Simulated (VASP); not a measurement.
# Y2Si3O (P-3m1) in VASP: further runs

Y2Si3O is run at these levels: PBE; tasks: single point, relaxation of cell and atoms.

All numbers are computed with VASP 6.6.1; they aren't measurements. Logs are shortened: lines on timing, memory, paths and dates and some standing lists are left out, and cuts for length are marked.

**1. The cell of the first run**

It takes space group P-3m1 (No. 164, trigonal). The conventional cell has a = 4.036 Å, b = 4.036 Å, c = 7.324 Å, α = 90.00°, β = 90.00°, γ = 120.00°. Y (site symmetry 3m) has 3 O at 2.67 Å and 7 Si at 2.90 to 3.32 Å and 3 Y at 3.49 Å within 3.5 Å. Within 3.2 Å of Si (site symmetry 3m) lie 6 Si at 2.42 to 2.66 Å and 4 Y at 2.90 to 3.00 Å. Si (site symmetry -3m) has 6 Si at 2.42 Å and 6 Y at 3.32 Å within 3.4 Å. Within 3.5 Å of O (site symmetry -3m) lie 6 Y at 2.67 Å.

The cell was generated, and may not be a known phase.

**2. Single point, PBE**

File INCAR:

```
SYSTEM = Y2Si3O
PREC = Accurate
ENCUT = 520
EDIFF = 1E-6
ISMEAR = 0
SIGMA = 0.1
LREAL = .FALSE.
LASPH = .TRUE.
NELM = 60
ALGO = Normal
ISIF = 2
LWAVE = .FALSE.
LCHARG = .FALSE.
GGA = PE
NBANDS = 29
```

File KPOINTS:

```
Automatic mesh
0
G
  12 12 6
  0 0 0
```

File POSCAR:

```
Y2Si3O
1.0
    4.0357193482      0.0000000000      0.0000000000
   -2.0178596741      3.4950354781      0.0000000000
    0.0000000000      0.0000000000      7.3236621491
Y Si O
2 3 1
Direct
    0.6666666667      0.3333333333      0.8224615473
    0.3333333333      0.6666666667      0.1775384527
    0.6666666667      0.3333333333      0.4126766957
    0.3333333333      0.6666666667      0.5873233043
    0.0000000000      0.0000000000      0.5000000000
    0.0000000000      0.0000000000      0.0000000000
```

Potentials or basis: VASP PAW PBE potentials, release 64 (Y_sv, Si, O).

Launch:

```sh
> cat potpaw_PBE.64/Y_sv/POTCAR potpaw_PBE.64/Si/POTCAR potpaw_PBE.64/O/POTCAR > POTCAR
> mpirun -np 1 vasp_std > vasp.out
```

OUTCAR:

```text
SYSTEM = Y2Si3O
   PREC = Accurate
   ENCUT = 520
   EDIFF = 1E-6
   ISMEAR = 0
   LREAL = .FALSE.
   LASPH = .TRUE.
   NELM = 60
   ISIF = 2
   GGA = PE

 ion  position               nearest neighbor table
   1  0.667  0.333  0.822-   6 2.67   6 2.67   6 2.67   4 2.90   4 2.90   4 2.90   3 3.00   5 3.32
                             5 3.32   5 3.32   2 3.49   2 3.49   2 3.49
   2  0.333  0.667  0.178-   6 2.67   6 2.67   6 2.67   3 2.90   3 2.90   3 2.90   4 3.00   5 3.32
                             5 3.32   5 3.32   1 3.49   1 3.49   1 3.49
   3  0.667  0.333  0.413-   5 2.42   5 2.42   5 2.42   4 2.66   4 2.66   4 2.66   2 2.90   2 2.90
                             2 2.90   1 3.00
   4  0.333  0.667  0.587-   5 2.42   5 2.42   5 2.42   3 2.66   3 2.66   3 2.66   1 2.90   1 2.90
                             1 2.90   2 3.00
   5  0.000  0.000  0.500-   3 2.42   4 2.42   3 2.42   4 2.42   3 2.42   4 2.42   1 3.32   2 3.32
                             2 3.32   1 3.32   1 3.32   2 3.32
   6  0.000  0.000  0.000-   1 2.67   2 2.67   1 2.67   2 2.67   1 2.67   2 2.67

  LATTYP: Found a hexagonal cell.
 ALAT       =     4.0357193482
 C/A-ratio  =     1.8147104685

  Lattice vectors:

 A1 = (   4.0357193482,   0.0000000000,   0.0000000000)
 A2 = (  -2.0178596741,   3.4950354781,   0.0000000000)
 A3 = (   0.0000000000,   0.0000000000,   7.3236621491)

Analysis of symmetry for initial positions (statically):
=====================================================================
 Subroutine PRICEL returns:
 Original cell was already a primitive cell.

 Routine SETGRP: Setting up the symmetry group for a
 hexagonal supercell.

 Subroutine GETGRP returns: Found 12 space group operations
 (whereof 12 operations were pure point group operations)
 out of a pool of 24 trial point group operations.

The static configuration has the point symmetry D_3d.

Analysis of symmetry for dynamics (positions and initial velocities):
=====================================================================
 Subroutine PRICEL returns:
 Original cell was already a primitive cell.

 Routine SETGRP: Setting up the symmetry group for a
 hexagonal supercell.

 Subroutine GETGRP returns: Found 12 space group operations
 (whereof 12 operations were pure point group operations)
 out of a pool of 24 trial point group operations.

The dynamic configuration has the point symmetry D_3d.

 Subroutine INISYM returns: Found 12 space group operations
 (whereof 12 operations are pure point group operations),
 and found     1 'primitive' translations

----------------------------------------------------------------------------------------

                                     Primitive cell

  volume of cell :     103.3001

  direct lattice vectors                    reciprocal lattice vectors
     4.035719348  0.000000000  0.000000000     0.247787300  0.143060064  0.000000000
    -2.017859674  3.495035478  0.000000000     0.000000000  0.286120128  0.000000000
     0.000000000  0.000000000  7.323662149     0.000000000  0.000000000  0.136543710

  length of vectors
     4.035719348  4.035719348  7.323662149     0.286120128  0.286120128  0.136543710

  position of ions in fractional coordinates (direct lattice)
     0.666666667  0.333333333  0.822461547
     0.333333333  0.666666667  0.177538453
     0.666666667  0.333333333  0.412676696
     0.333333333  0.666666667  0.587323304
     0.000000000  0.000000000  0.500000000
     0.000000000  0.000000000  0.000000000

  ion indices of the primitive-cell ions
   primitive index   ion index
                 1           1
                 2           2
                 3           3
                 4           4
                 5           5
                 6           6

----------------------------------------------------------------------------------------

 KPOINTS: Automatic mesh

Automatic generation of k-mesh.
 Grid dimensions read from file:
 generate k-points for:   12   12    6

 Generating k-lattice:

  Cartesian coordinates                     Fractional coordinates (reciprocal lattice)
     0.020648942  0.011921672  0.000000000     0.083333333  0.000000000  0.000000000
     0.000000000  0.023843344  0.000000000     0.000000000  0.083333333  0.000000000
     0.000000000  0.000000000  0.022757285     0.000000000  0.000000000  0.166666667

  Length of vectors
     0.023843344  0.023843344  0.022757285

  Shift w.r.t. Gamma in fractional coordinates (k-lattice)
     0.000000000  0.000000000  0.000000000

 Subroutine IBZKPT returns following result:
 ===========================================

 Found    100 irreducible k-points:

 Following reciprocal coordinates:
            Coordinates               Weight
  0.000000  0.000000  0.000000      1.000000
  0.083333  0.000000  0.000000      6.000000
  0.166667  0.000000  0.000000      6.000000
  0.250000  0.000000  0.000000      6.000000
  0.333333  0.000000  0.000000      6.000000
  0.416667  0.000000  0.000000      6.000000
[... 16 lines left out ...]
  0.166667  0.000000  0.166667      6.000000
  0.000000  0.166667  0.166667      6.000000
 [... further k-points ...]
   k-points           NKPTS =    100   k-points in BZ     NKDIM =    100   number of bands    NBANDS=     29
   number of dos      NEDOS =    301   number of ions     NIONS =      6
   total plane-waves  NPLWV =  48600
   dimension x,y,z NGX =    30 NGY =   30 NGZ =   54
   dimension x,y,z NGXF=    60 NGYF=   60 NGZF=  108
   ions per type =               2   3   1
   NGX,Y,Z   is equivalent  to a cutoff of  12.36, 12.36, 12.26 a.u.
   NGXF,Y,Z  is equivalent  to a cutoff of  24.72, 24.72, 24.52 a.u.
 SYSTEM =  Y2Si3O
   PREC   = accura    normal or accurate (medium, high low for compatibility)
   ISTART =      0    job   : 0-new  1-cont  2-samecut
   ICHARG =      2    charge: 1-file 2-atom 10-const
   ISPIN  =      1    spin polarized calculation?
   LNONCOLLINEAR =      F non collinear calculations
   LSORBIT =      F    spin-orbit coupling
   LASPH  =      T    aspherical Exc in radial PAW
   ENCUT  =  520.0 eV  38.22 Ry    6.18 a.u.   7.50  7.50 13.62*2*pi/ulx,y,z
   NELM   =     60;   NELMIN=  2; NELMDL= -5     # of ELM steps
   EDIFF  = 0.1E-05   stopping-criterion for ELM
   LREAL  =      F    real-space projection
   EDIFFG = 0.1E-04   stopping-criterion for IOM
   NSW    =      0    number of steps for IOM
   IBRION =     -1    ionic relax: 0-MD 1-quasi-New 2-CG
   NFREE  =      0    steps in history (QN), initial steepest desc. (CG)
   ISIF   =      2    stress and relaxation
   ISYM   =      2    0-nonsym 1-usesym 2-fastsym
   POTIM  = 0.5000    time-step for ionic-motion
   TEBEG  =    0.0;   TEEND  =   0.0 temperature during run
   PSTRESS=    0.0 pullay stress
   NELECT =      40.0000    total number of electrons
   NUPDOWN=      -1.0000    fix difference up-down
   EMIN   =  10.00;   EMAX   =-10.00  energy-range for DOS
   EFERMI =   0.00;   METHOD = LEGACY
   ISMEAR =     0;   SIGMA  =   0.10  broadening in eV -4-tet -1-fermi 0-gaus
   EFERMI_NEDOS =   21; number of points for ismear=-14 and -15
   IALGO  =     38    algorithm
   IMIX   =      4    mixing-type and parameters
     AMIX     =   0.40;   BMIX     =  1.00
     AMIX_MAG =   1.60;   BMIX_MAG =  1.00
  volume/ion in A,a.u.               =      17.22       116.18
  Fermi-wavevector in a.u.,A,eV,Ry     =   1.193240  2.254897 19.372277  1.423822
  Thomas-Fermi vector in A             =   2.329259
   LORBIT       =      0    0 simple, 1 ext, 2 COOP (PROOUT), +10 PAW based schemes
   GGA     = PE    functional components
   LHFCALC =     F    Hartree Fock is set to
   AEXX    =    0.0000 exact exchange contribution
   IVDW    =     0    specifies the selected vdW correction
   LEPSILON=     F    determine dielectric tensor
   LRPA    =     F    only Hartree local field effects (RPA)
 non-spin polarized calculation
 Gauss-broadening in eV      SIGMA  =   0.10
  energy-cutoff  :      520.00
  volume of cell :      103.30
 maximum number of plane-waves:      2805
 NGX is ok and might be reduce to    30

 number of electron      40.0000001 magnetization

 Free energy of the ion-electron system (eV)
  ---------------------------------------------------
  ext. energy  EPLUGINS =         0.00000000
  ---------------------------------------------------
  free energy    TOTEN  =       -39.17123557 eV

  energy without entropy =      -39.15292242  energy(sigma->0) =      -39.16207899

 E-fermi :   7.1715     XC(G=0): -10.6695

 val. band max:        7.1668079688   @ k =  -0.1667   0.5000   0.3333
 cond. band min:       7.1720474377   @ k =   0.4167   0.1667   0.3333
 fundamental gap:      0.0052394689
 Fermi energy:         7.1714714983

 k-point     1 :       0.0000    0.0000    0.0000
  band No.  band energies     occupation
      1     -36.1580      2.00000
      2     -36.1112      2.00000
      3     -16.4397      2.00000
      4     -16.1039      2.00000
      5     -16.1039      2.00000
      6     -16.0713      2.00000
[... 21 lines left out ...]
     28      10.3027      0.00000
     29      10.3030      0.00000

 k-point     2 :       0.0833    0.0000    0.0000
  band No.  band energies     occupation
      1     -36.1566      2.00000
      2     -36.1112      2.00000
      3     -16.4339      2.00000
      4     -16.1308      2.00000
      5     -16.1090      2.00000
      6     -16.0590      2.00000
[... 21 lines left out ...]
     28      10.1177      0.00000
     29      10.2218      0.00000

 k-point     3 :       0.1667    0.0000    0.0000
  band No.  band energies     occupation
      1     -36.1526      2.00000
      2     -36.1114      2.00000
      3     -16.4187      2.00000
      4     -16.1805      2.00000
      5     -16.1221      2.00000
      6     -16.0760      2.00000
[... 21 lines left out ...]
     28      10.0115      0.00000
     29      10.0854      0.00000

 k-point     4 :       0.2500    0.0000    0.0000
  band No.  band energies     occupation
      1     -36.1468      2.00000
      2     -36.1121      2.00000
      3     -16.4009      2.00000
      4     -16.2385      2.00000
      5     -16.1388      2.00000
      6     -16.1075      2.00000
[... 21 lines left out ...]
     28      10.1594      0.00000
     29      10.3018      0.00000

 k-point     5 :       0.3333    0.0000    0.0000
  band No.  band energies     occupation
      1     -36.1403      2.00000
      2     -36.1135      2.00000
      3     -16.3912      2.00000
      4     -16.2902      2.00000
      5     -16.1546      2.00000
      6     -16.1252      2.00000
[... 21 lines left out ...]
     28      10.5342      0.00000
     29      11.0892      0.00000
[... 510 lines left out ...]
     28       9.5489      0.00000
     29      10.3724      0.00000

 k-point    22 :       0.0000    0.0833    0.1667
  band No.  band energies     occupation
      1     -36.1565      2.00000
      2     -36.1113      2.00000
      3     -16.4284      2.00000
      4     -16.1323      2.00000
      5     -16.1088      2.00000
      6     -16.0647      2.00000
[... 21 lines left out ...]
     28       9.6764      0.00000
     29      10.0640      0.00000

 k-point    23 :       0.1667    0.0000    0.1667
  band No.  band energies     occupation
      1     -36.1526      2.00000
      2     -36.1115      2.00000
      3     -16.4140      2.00000
      4     -16.1847      2.00000
      5     -16.1218      2.00000
      6     -16.0726      2.00000
[... 21 lines left out ...]
     28       9.7718      0.00000
     29      10.7040      0.00000

 k-point    24 :       0.0000    0.1667    0.1667
  band No.  band energies     occupation
      1     -36.1526      2.00000
      2     -36.1115      2.00000
      3     -16.4147      2.00000
      4     -16.1812      2.00000
      5     -16.1218      2.00000
      6     -16.0797      2.00000
[... 21 lines left out ...]
     28       9.5717      0.00000
     29      10.1737      0.00000

 [... further k-points ...]

------------------------ aborting loop because EDIFF is reached ----------------------------------------

  FORCE on cell =-STRESS in cart. coord.  units (eV):
  Direction    XX          YY          ZZ          XY          YZ          ZX
  --------------------------------------------------------------------------------------
  -------------------------------------------------------------------------------------
  Total       -0.0549686     -0.0549686     -0.0460634      0.0000000      0.0000000     -0.0000000
  in kB       -0.8525596     -0.8525596     -0.7144399      0.0000000      0.0000000     -0.0000000
  external PRESSURE =      -0.8065197 kB  Pullay stress =       0.0000000 kB

 VOLUME and BASIS-vectors are now :
 -----------------------------------------------------------------------------
  energy-cutoff  :      520.00
  volume of cell :      103.30
      direct lattice vectors                 reciprocal lattice vectors
     4.035719348  0.000000000  0.000000000     0.247787300  0.143060064  0.000000000
    -2.017859674  3.495035478  0.000000000     0.000000000  0.286120128  0.000000000
     0.000000000  0.000000000  7.323662149     0.000000000  0.000000000  0.136543710

 POSITION                                       TOTAL-FORCE (eV/Angst)
 -----------------------------------------------------------------------------------
      2.01786      1.16501      6.02343         0.000000      0.000000     -0.002298
     -0.00000      2.33002      1.30023        -0.000000      0.000000      0.002298
      2.01786      1.16501      3.02230        -0.000000      0.000000      0.003085
     -0.00000      2.33002      4.30136         0.000000     -0.000000     -0.003085
      0.00000      0.00000      3.66183        -0.000000      0.000000      0.000000
      0.00000      0.00000      0.00000        -0.000000      0.000000      0.000000
 -----------------------------------------------------------------------------------
    total drift:                               -0.000000      0.000000     -0.000000

  FREE ENERGIE OF THE ION-ELECTRON SYSTEM (eV)
  ---------------------------------------------------
  free  energy   TOTEN  =       -39.1712355734 eV

  energy  without entropy=      -39.1529224152  energy(sigma->0) =      -39.16207899
```

Run time: 2.5 min. Hardware: 1 thread of Intel Xeon 6975P-C (Granite Rapids), shared host; peak memory 0.42 GiB.

What came out:

```yaml
Free_energy: -39.1712 eV
Pressure: -0.1 GPa
Largest_force: 0.003 eV/Å
Band_gap_on_the_k_mesh: zero (bands 20 and 21 overlap by 1.44 eV)
```

Forces in eV/Å, atoms in the order of the input:
```
Y    0.000  0.000 -0.002
Y    0.000  0.000  0.002
Si   0.000  0.000  0.003
Si   0.000  0.000 -0.003
Si   0.000  0.000  0.000
O    0.000  0.000  0.000
```

**3. Relaxation of cell and atoms, PBE**

This run uses another cell than the first one, of 18.44 Å³/atom.

File INCAR:

```
SYSTEM = Y2Si3O
PREC = Accurate
ENCUT = 600
EDIFF = 1E-7
ISMEAR = 0
SIGMA = 0.1
LREAL = .False.
LASPH = .True.
NELM = 80
ALGO = Normal
ISIF = 3
LWAVE = .False.
LCHARG = .False.
GGA = PE
IBRION = 2
NSW = 90
EDIFFG = -0.04
```

File KPOINTS:

```
regular mesh
0
Gamma
  6 6 4
  0 0 0
```

File POSCAR:

```
Y2Si3O
1.0
    4.3144334800      0.0000000000      0.0000000000
   -2.1572167400      3.7364090000      0.0000000000
    0.0000000000      0.0000000000      6.8631498800
Y Si O
2 3 1
Direct
    0.6666666700      0.3333333300      0.7472822100
    0.3333333300      0.6666666700      0.2527177900
    0.6666666700      0.3333333300      0.3520774200
    0.3333333300      0.6666666700      0.6479225800
    0.0000000000      0.0000000000      0.5000000000
    0.0000000000      0.0000000000      0.0000000000
```

Potentials or basis: VASP PAW PBE potentials, release 64 (Y_sv, Si, O).

Launch:

```sh
> cat potpaw_PBE.64/Y_sv/POTCAR potpaw_PBE.64/Si/POTCAR potpaw_PBE.64/O/POTCAR > POTCAR
> mpirun -np 1 vasp_std > vasp.out
```

Run time: 7.8 min. Hardware: 1 thread of Intel Xeon 6975P-C (Granite Rapids), shared host; peak memory 0.32 GiB.

The run converged. Its results:

| Item | Value |
| --- | --- |
| Free energy | -39.2308 eV |
| Relaxed volume | 17.11 Å³/atom |
| Relaxed cell | a = 4.010 Å, b = 4.010 Å, c = 7.372 Å, α = 90.00°, β = 90.00°, γ = 120.00° |
| Space group after relaxing (to 0.1 Å) | P-3m1 (No. 164) |
| Energy gained by relaxing | 756.1 meV/atom |
| Ionic steps | 13 |
| Pressure after relaxing | 0.1 GPa |
| Largest force after relaxing | 0.030 eV/Å |
| Band gap on the k mesh | zero (bands 20 and 21 overlap by 1.26 eV) |

Forces on the atoms (eV/Å):
```
Y    0.000  0.000 -0.013
Y    0.000  0.000  0.013
Si   0.000  0.000  0.030
Si   0.000  0.000 -0.030
Si   0.000  0.000  0.000
O    0.000  0.000  0.000
```

Stress tensor (GPa, compression positive):
```
 0.22  0.00  0.00
 0.00  0.22  0.00
 0.00  0.00 -0.11
```

The path:
| step | energy change (eV) | largest force (eV/Å) | pressure (GPa) | volume (Å³) |
| --- | --- | --- | --- | --- |
| 1 | 0.0000 | 4.5514 | 7.70 | 110.64 |
| 2 | -1.6218 | 2.1714 | -6.75 | 125.44 |
| 3 | -1.6754 | 1.7762 | -8.50 | 128.29 |
| 4 | -3.2648 | 1.4711 | -8.87 | 118.44 |
| 5 | -4.0427 | 1.1558 | -6.02 | 109.03 |
| 6 | -4.3375 | 0.9259 | 4.75 | 97.49 |
| 7 | -4.3549 | 0.9353 | 2.32 | 99.48 |
| 8 | -4.4908 | 0.4617 | 1.70 | 100.45 |
| 9 | -4.5196 | 0.1904 | 1.49 | 101.07 |
| 10 | -4.5199 | 0.2247 | 1.46 | 101.14 |
| 11 | -4.5313 | 0.0498 | -1.24 | 104.05 |
| 12 | -4.5349 | 0.0483 | -0.39 | 103.08 |
| 13 | -4.5364 | 0.0303 | 0.11 | 102.64 |

Final structure:
```
Y Si O
1.0
     4.00956    0.00000    0.00000
    -2.00478    3.47238    0.00000
     0.00000    0.00000    7.37206
Y Si O
2 3 1
Direct
  0.66667 0.33333 0.82514
  0.33333 0.66667 0.17486
  0.66667 0.33333 0.40836
  0.33333 0.66667 0.59164
  0.00000 0.00000 0.50000
  0.00000 0.00000 0.00000
```

Levels at points of the mesh, in eV from the Fermi level:
```tsv
k point	band 17	band 18	band 19	band 20	band 21	band 22	band 23	band 24
(0.00, 0.00, 0.00)	-3.27	-2.98	-2.98	-0.96	-0.86	0.29	0.29	1.56
(0.50, 0.00, 0.00)	-3.88	-2.98	-1.39	-0.38	-0.14	1.82	1.84	2.43
(0.00, 0.00, 0.50)	-2.76	-2.76	-1.85	-0.71	-0.61	0.15	0.86	0.86
(0.50, 0.00, 0.50)	-4.13	-2.84	-2.53	-0.15	1.21	1.49	2.32	2.57
```

The gap in the log of VASP goes by the Fermi energy; the results here count the filled bands.